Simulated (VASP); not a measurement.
Write the native input for VASP 6.6.1 that does the following.

```
Task                   : relaxation of cell and atoms
Functional             : PBE
Potentials or basis    : VASP PAW PBE potentials, release 64 (B, C)
Cutoff                 : 600 eV
k mesh                 : 5 × 5 × 4
Occupations            : gaussian, width 0.2 eV
Spin                   : no spin polarisation
Dipole correction      : no
Further INCAR settings : ALGO = Normal; EDIFF = 1e-07; IBRION = 2; EDIFFG = -0.08; NSW = 36; ISIF = 3
```

The structure of B3C2 lies in POSCAR:

```
B3C2
1.0
    3.5088326800      0.0000000000      0.0000000000
   -1.7544163400      3.0387382400      0.0000000000
    0.0000000000      0.0000000000      4.3087193900
B C
3 2
Direct
    0.0000000000      0.0000000000      0.7454000100
    0.0000000000      0.0000000000      0.2545999900
    0.6666666700      0.3333333300      0.0000000000
    0.6666666700      0.3333333300      0.5000000000
    0.3333333300      0.6666666700      0.0000000000
```

The cell was generated, and may not be a known phase.

These files were run (other wordings do the same):

INCAR

```
SYSTEM = B3C2
PREC = Accurate ; ENCUT = 600
EDIFF = 1E-7 ; ISMEAR = 0
SIGMA = 0.2 ; LREAL = .False.
LASPH = .True. ; NELM = 120
ALGO = Normal ; ISIF = 3
LWAVE = .False. ; LCHARG = .False.
GGA = PE ; IBRION = 2
NSW = 36 ; EDIFFG = -0.08
GGA_COMPAT = .False. ; NELMIN = 4
```

KPOINTS

```
Automatic mesh
0
Gamma
  5 5 4
  0 0 0
```

Potentials or basis: VASP PAW PBE potentials, release 64 (B, C).

Command:

```sh
$ cat potpaw_PBE.64/B/POTCAR potpaw_PBE.64/C/POTCAR > POTCAR
$ mpirun -np 1 vasp_std > vasp.out
```

Results of the run:

```json
{
  "Relaxed volume": "6.87 Å³/atom",
  "Relaxed cell": "a = 2.660 Å, b = 2.660 Å, c = 5.605 Å, α = 90.00°, β = 90.00°, γ = 120.00°",
  "Space group after relaxing (to 0.1 Å)": "P-6m2 (No. 187)",
  "Pressure after relaxing": "0.8 GPa",
  "Largest force after relaxing": "0.047 eV/Å",
  "Band gap on the k mesh": "zero (an odd number of electrons rules out a gap without spin polarisation)"
}
```

Caveat: the k points lie up to 0.55 Å⁻¹ apart in the final cell, too coarse for converged energies and pressures of a metal; the volume moved by over 15 % at a fixed basis, so the end points are rough; an odd number of electrons without spin polarisation forces a metal; a magnetic or distorted state may lie lower; the relaxation stopped at a loose force limit of 0.08 eV/Å, so its end isn't a converged minimum.

Run time: 4.3 min on 1 thread of Intel Xeon 8481C, with other jobs on the host, peak memory 0.17 GiB.
